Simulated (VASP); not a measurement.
# AlCu5 (Pmmm) in VASP: a series of runs

AlCu5 is run at these levels: PBE; tasks: relaxation of cell and atoms, single point.

All numbers are computed with VASP 6.6.1; they aren't measurements. Logs are shortened: lines on timing, memory, paths and dates and some standing lists are left out, and cuts for length are marked.

### Step 1. The cell of the first run

The structure is orthorhombic, space group Pmmm (No. 47). The conventional cell has a = 2.771 Å, b = 3.344 Å, c = 8.017 Å, α = 90.00°, β = 90.00°, γ = 90.00°. Al (site symmetry mmm) has 10 Cu at 2.57 to 2.70 Å and 4 Al at 2.77 to 3.34 Å within 3.4 Å. Cu (site symmetry mm2) has 13 Cu at 2.54 to 3.34 Å and 1 Al at 2.70 Å within 3.4 Å. Within 3.4 Å of Cu (site symmetry mm2) lie 10 Cu at 2.55 to 3.34 Å and 4 Al at 2.57 Å. Cu (site symmetry mmm) has 14 Cu at 2.54 to 3.34 Å within 3.4 Å.

### Step 2. Relaxation of cell and atoms, PBE

Input file INCAR:

```
SYSTEM = AlCu5
PREC = Accurate
ENCUT = 600
EDIFF = 1E-6
ISMEAR = 0
SIGMA = 0.1
LREAL = .FALSE.
LASPH = .TRUE.
NELM = 80
ALGO = Fast
ISIF = 3
LWAVE = .FALSE.
LCHARG = .FALSE.
GGA = PE
IBRION = 2
NSW = 90
EDIFFG = -0.04
```

Input file KPOINTS:

```
Automatic mesh
0
G
  6 6 2
  0 0 0
```

Input file POSCAR:

```
AlCu5
1.0
    2.7711390719      0.0000000000      0.0000000000
    0.0000000000      3.3444061864      0.0000000000
    0.0000000000      0.0000000000      8.0171276263
Al Cu
1 5
Direct
    0.5000000000      0.5000000000      0.5000000000
    0.5000000000      0.5000000000      0.8364114840
    0.0000000000      0.0000000000      0.6707069665
    0.0000000000      0.0000000000      0.3292930335
    0.5000000000      0.5000000000      0.1635885160
    0.0000000000      0.0000000000      0.0000000000
```

Potentials or basis: VASP PAW PBE potentials, release 64 (Al, Cu).

Started as:

```console
> cat potpaw_PBE.64/Al/POTCAR potpaw_PBE.64/Cu/POTCAR > POTCAR
> mpirun -np 1 vasp_std > vasp.out
```

OUTCAR:

```text
SYSTEM = AlCu5
   PREC = Accurate
   ENCUT = 600
   EDIFF = 1E-6
   ISMEAR = 0
   LREAL = .FALSE.
   LASPH = .TRUE.
   NELM = 80
   ISIF = 3
   GGA = PE
   IBRION = 2
   NSW = 90
   EDIFFG = -0.04

 ion  position               nearest neighbor table
   1  0.500  0.500  0.500-   3 2.57   4 2.57   3 2.57   4 2.57   3 2.57   4 2.57   3 2.57   4 2.57
                             2 2.70   5 2.70
   2  0.500  0.500  0.836-   6 2.54   6 2.54   6 2.54   6 2.54   3 2.55   3 2.55   3 2.55   3 2.55
                             5 2.62   1 2.70
   3  0.000  0.000  0.671-   2 2.55   2 2.55   2 2.55   2 2.55   1 2.57   1 2.57   1 2.57   1 2.57
                             6 2.64   4 2.74
   4  0.000  0.000  0.329-   5 2.55   5 2.55   5 2.55   5 2.55   1 2.57   1 2.57   1 2.57   1 2.57
                             6 2.64   3 2.74
   5  0.500  0.500  0.164-   6 2.54   6 2.54   6 2.54   6 2.54   4 2.55   4 2.55   4 2.55   4 2.55
                             2 2.62   1 2.70
   6  0.000  0.000  0.000-   2 2.54   5 2.54   2 2.54   5 2.54   2 2.54   5 2.54   2 2.54   5 2.54
                             4 2.64   3 2.64

  LATTYP: Found a simple orthorhombic cell.
 ALAT       =     2.7711390719
 B/A-ratio  =     1.2068705682
 C/A-ratio  =     2.8930802166

  Lattice vectors:

 A1 = (   2.7711390719,   0.0000000000,   0.0000000000)
 A2 = (   0.0000000000,   3.3444061864,   0.0000000000)
 A3 = (   0.0000000000,   0.0000000000,   8.0171276263)

Analysis of symmetry for initial positions (statically):
=====================================================================
 Subroutine PRICEL returns:
 Original cell was already a primitive cell.

 Routine SETGRP: Setting up the symmetry group for a
 simple orthorhombic supercell.

 Subroutine GETGRP returns: Found  8 space group operations
 (whereof  8 operations were pure point group operations)
 out of a pool of  8 trial point group operations.

The static configuration has the point symmetry D_2h.

Analysis of symmetry for dynamics (positions and initial velocities):
=====================================================================
 Subroutine PRICEL returns:
 Original cell was already a primitive cell.

 Routine SETGRP: Setting up the symmetry group for a
 simple orthorhombic supercell.

 Subroutine GETGRP returns: Found  8 space group operations
 (whereof  8 operations were pure point group operations)
 out of a pool of  8 trial point group operations.

The dynamic configuration has the point symmetry D_2h.

[... 116 lines left out ...]
   PSTRESS=    0.0 pullay stress
   NELECT =      58.0000    total number of electrons
   NUPDOWN=      -1.0000    fix difference up-down
   EMIN   =  10.00;   EMAX   =-10.00  energy-range for DOS
   EFERMI =   0.00;   METHOD = LEGACY
   ISMEAR =     0;   SIGMA  =   0.10  broadening in eV -4-tet -1-fermi 0-gaus
   EFERMI_NEDOS =   21; number of points for ismear=-14 and -15
   IALGO  =     68    algorithm
   IMIX   =      4    mixing-type and parameters
     AMIX     =   0.40;   BMIX     =  1.00
     AMIX_MAG =   1.60;   BMIX_MAG =  1.00
  volume/ion in A,a.u.               =      12.38        83.57
  Fermi-wavevector in a.u.,A,eV,Ry     =   1.507366  2.848509 30.914518  2.272153
  Thomas-Fermi vector in A             =   2.617962
   LORBIT       =      0    0 simple, 1 ext, 2 COOP (PROOUT), +10 PAW based schemes
   GGA     = PE    functional components
   LHFCALC =     F    Hartree Fock is set to
   AEXX    =    0.0000 exact exchange contribution
   IVDW    =     0    specifies the selected vdW correction
   LEPSILON=     F    determine dielectric tensor
   LRPA    =     F    only Hartree local field effects (RPA)
 conjugate gradient relaxation of ions
 non-spin polarized calculation
 RMM-DIIS sequential band-by-band and
 Gauss-broadening in eV      SIGMA  =   0.10
  energy-cutoff  :      600.00
  volume of cell :       74.30
 maximum number of plane-waves:      2507
 NGX is ok and might be reduce to    24

--------------------------------------- Ionic step        1  -------------------------------------------

 number of electron      58.0000001 magnetization

 Free energy of the ion-electron system (eV)
  ---------------------------------------------------
  ext. energy  EPLUGINS =         0.00000000
  ---------------------------------------------------
  free energy    TOTEN  =       -22.91534255 eV

  energy without entropy =      -22.90401673  energy(sigma->0) =      -22.90967964

------------------------ aborting loop because EDIFF is reached ----------------------------------------

  FORCE on cell =-STRESS in cart. coord.  units (eV):
  Direction    XX          YY          ZZ          XY          YZ          ZX
  --------------------------------------------------------------------------------------
  -------------------------------------------------------------------------------------
  Total        0.1434140      0.0794969      0.4580734      0.0000000      0.0000000      0.0000000
  in kB        3.0924737      1.7142117      9.8775563      0.0000000      0.0000000      0.0000000
  external PRESSURE =       4.8947472 kB  Pullay stress =       0.0000000 kB
[... 187 lines left out ...]
--------------------------------------- Ionic step        6  -------------------------------------------

 number of electron      57.9999984 magnetization

 Free energy of the ion-electron system (eV)
  ---------------------------------------------------
  ext. energy  EPLUGINS =         0.00000000
  ---------------------------------------------------
  free energy    TOTEN  =       -22.91818998 eV

  energy without entropy =      -22.90755421  energy(sigma->0) =      -22.91287210

 E-fermi :   7.8764     XC(G=0): -12.2523

 val. band max:        7.8410516343   @ k =   0.1667   0.3333   0.5000
 cond. band min:       7.8974846622   @ k =   0.5000   0.1667   0.0000
 fundamental gap:      0.0564330280
 Fermi energy:         7.8764267382

 k-point     1 :       0.0000    0.0000    0.0000
  band No.  band energies     occupation
      1      -2.3878      2.00000
      2       0.3088      2.00000
      3       0.4128      2.00000
      4       3.2349      2.00000
      5       3.4557      2.00000
      6       3.4878      2.00000
[... 877 lines left out ...]
     33      12.1505      0.00000
     34      12.8666      0.00000

 [... further k-points ...]

------------------------ aborting loop because EDIFF is reached ----------------------------------------

  FORCE on cell =-STRESS in cart. coord.  units (eV):
  Direction    XX          YY          ZZ          XY          YZ          ZX
  --------------------------------------------------------------------------------------
  -------------------------------------------------------------------------------------
  Total        0.2395917     -0.0838483     -0.1059684      0.0000000      0.0000000      0.0000000
  in kB        5.1488288     -1.8019021     -2.2772619      0.0000000      0.0000000      0.0000000
  external PRESSURE =       0.3565549 kB  Pullay stress =       0.0000000 kB
[... 21 lines left out ...]
  FREE ENERGIE OF THE ION-ELECTRON SYSTEM (eV)
  ---------------------------------------------------
  free  energy   TOTEN  =       -22.9181899830 eV

  energy  without entropy=      -22.9075542105  energy(sigma->0) =      -22.91287210

 reached required accuracy - stopping structural energy minimisation
```

OSZICAR:

```text
N       E                     dE             d eps       ncg     rms          rms(c)
DAV:   1     0.495522684590E+03    0.49552E+03   -0.28373E+04  2176   0.314E+03
DAV:   2     0.247011904716E+02   -0.47082E+03   -0.46323E+03  2176   0.495E+02
DAV:   3    -0.271107238817E+02   -0.51812E+02   -0.49588E+02  2358   0.220E+02
DAV:   4    -0.288425745579E+02   -0.17319E+01   -0.17170E+01  3020   0.514E+01
[... 63 lines left out ...]
RMM:   6    -0.229181850366E+02   -0.20748E-05   -0.26110E-04  2388   0.173E-01    0.167E-02
RMM:   7    -0.229181901248E+02   -0.50882E-05   -0.83609E-05  2247   0.106E-01    0.133E-02
RMM:   8    -0.229181890021E+02    0.11227E-05   -0.31391E-05  2212   0.683E-02    0.492E-03
RMM:   9    -0.229181899311E+02   -0.92898E-06   -0.14493E-05  2052   0.298E-02    0.173E-03
RMM:  10    -0.229181899830E+02   -0.51936E-07   -0.18626E-06  1301   0.159E-02
   6 F= -.22918190E+02 E0= -.22912872E+02  d E =-.145522E-02
```

Wall time 11 min (1 thread of Intel Xeon 8259CL, shared host); peak memory 0.25 GiB.

What came out:

```yaml
Free_energy: -22.9182 eV
Relaxed_volume: 12.43 Å³/atom
Relaxed_cell: a = 2.770 Å, b = 3.327 Å, c = 8.089 Å, α = 90.00°, β = 90.00°, γ = 90.00°
Space_group_after_relaxing_to_0.1_Å: Pmmm (No. 47)
Energy_gained_by_relaxing: 0.5 meV/atom
Ionic_steps: 6
Pressure_after_relaxing: 0.0 GPa
Largest_force_after_relaxing: 0.032 eV/Å
Band_gap_on_the_k_mesh: zero (bands 29 and 30 overlap by 3.09 eV)
```

Forces on the atoms (eV/Å):
```
Al   0.000  0.000  0.000
Cu   0.000  0.000  0.004
Cu   0.000  0.000 -0.032
Cu   0.000  0.000  0.032
Cu   0.000  0.000 -0.004
Cu   0.000  0.000  0.000
```

Step by step:
| step | energy change (eV) | largest force (eV/Å) | pressure (GPa) | volume (Å³) |
| --- | --- | --- | --- | --- |
| 1 | 0.0000 | 0.0855 | 0.49 | 74.30 |
| 2 | -0.0014 | 0.0589 | -0.18 | 74.71 |
| 3 | -0.0014 | 0.0530 | -0.43 | 74.81 |
| 4 | -0.0026 | 0.0204 | -0.26 | 74.71 |
| 5 | -0.0029 | 0.0113 | -0.28 | 74.66 |
| 6 | -0.0028 | 0.0318 | 0.04 | 74.55 |

Final structure:
```
Al Cu
1.0
     2.77007    0.00000    0.00000
     0.00000    3.32707    0.00000
     0.00000    0.00000    8.08948
Al Cu
1 5
Cartesian
  1.3850 1.6635 4.0447
  1.3850 1.6635 6.7744
  2.7701 3.3271 5.4451
  2.7701 3.3271 2.6444
  1.3850 1.6635 1.3151
  0.0000 3.3271 0.0000
```

Caveat: the k points lie up to 0.39 Å⁻¹ apart in the final cell, too coarse for converged energies and pressures of a metal.

### Step 3. Single point, PBE

Input file INCAR:

```
SYSTEM = AlCu5
PREC = Accurate
ENCUT = 520
EDIFF = 1E-7
ISMEAR = 0
SIGMA = 0.1
LREAL = .FALSE.
LASPH = .TRUE.
NELM = 80
ALGO = Fast
ISIF = 2
LWAVE = .FALSE.
LCHARG = .TRUE.
GGA = PE
LELF = .TRUE.
LVHAR = .TRUE.
NBANDS = 38
```

Input file KPOINTS:

```
regular mesh
0
G
  14 12 6
  0 0 0
```

Input file POSCAR:

```
AlCu5
1.0
    2.6548894431      0.0000000000      0.0000000000
    0.0000000000      3.5763012524      0.0000000000
    0.0000000000      0.0000000000      7.8354949092
Al Cu
1 5
Direct
    0.5000000000      0.5000000000      0.5000000000
    0.5000000000      0.5000000000      0.8363362798
    0.0000000000      0.0000000000      0.6704430126
    0.0000000000      0.0000000000      0.3295569874
    0.5000000000      0.5000000000      0.1636637202
    0.0000000000      0.0000000000      0.0000000000
```

Potentials or basis: VASP PAW PBE potentials, release 64 (Al, Cu).

Started as:

```console
> cat potpaw_PBE.64/Al/POTCAR potpaw_PBE.64/Cu/POTCAR > POTCAR
> mpirun -np 1 vasp_std > vasp.out
```

Run time: 21 min. Hardware: 1 thread of Intel Xeon 8259CL, shared host; peak memory 0.54 GiB.

Results (log left out):

```
Free energy            : -22.9169 eV
Pressure               : 0.5 GPa
Band gap on the k mesh : zero (bands 29 and 30 overlap by 3.79 eV)
```

Stress tensor (GPa, compression positive):
```
0.38 0.00 0.00
0.00 0.51 0.00
0.00 0.00 0.47
```

Levels at points of the mesh, in eV from the Fermi level:
```csv
k point,band 25,band 26,band 27,band 28,band 29,band 30,band 31,band 32,band 33,band 34
"(0.00, 0.00, 0.00)",-2.12,-2.11,-1.95,-1.66,0.74,1.56,1.91,4.28,4.55,4.95
"(0.50, 0.00, 0.00)",-1.73,-1.67,-1.53,-0.53,-0.33,-0.22,-0.14,5.90,6.36,6.66
"(0.00, 0.50, 0.00)",-2.04,-2.03,-1.95,-1.78,-1.72,-1.65,-1.64,3.77,4.19,5.30
"(0.50, 0.50, 0.00)",-1.83,-1.81,-1.72,0.57,1.10,1.84,1.96,1.97,2.62,3.11
"(0.00, 0.00, 0.50)",-2.12,-1.99,-1.66,-1.56,-1.00,1.57,2.53,4.28,6.41,6.70
"(0.50, 0.00, 0.50)",-1.70,-1.57,-1.44,-0.73,-0.64,0.28,0.53,4.34,5.00,6.40
"(0.00, 0.50, 0.50)",-2.05,-1.93,-1.84,-1.82,-1.78,-1.73,-1.43,1.99,2.16,9.14
"(0.50, 0.50, 0.50)",-1.69,-0.73,-0.43,-0.22,-0.19,0.57,1.12,2.99,3.42,4.59
```

The gap in the log of VASP goes by the Fermi energy; the results here count the filled bands.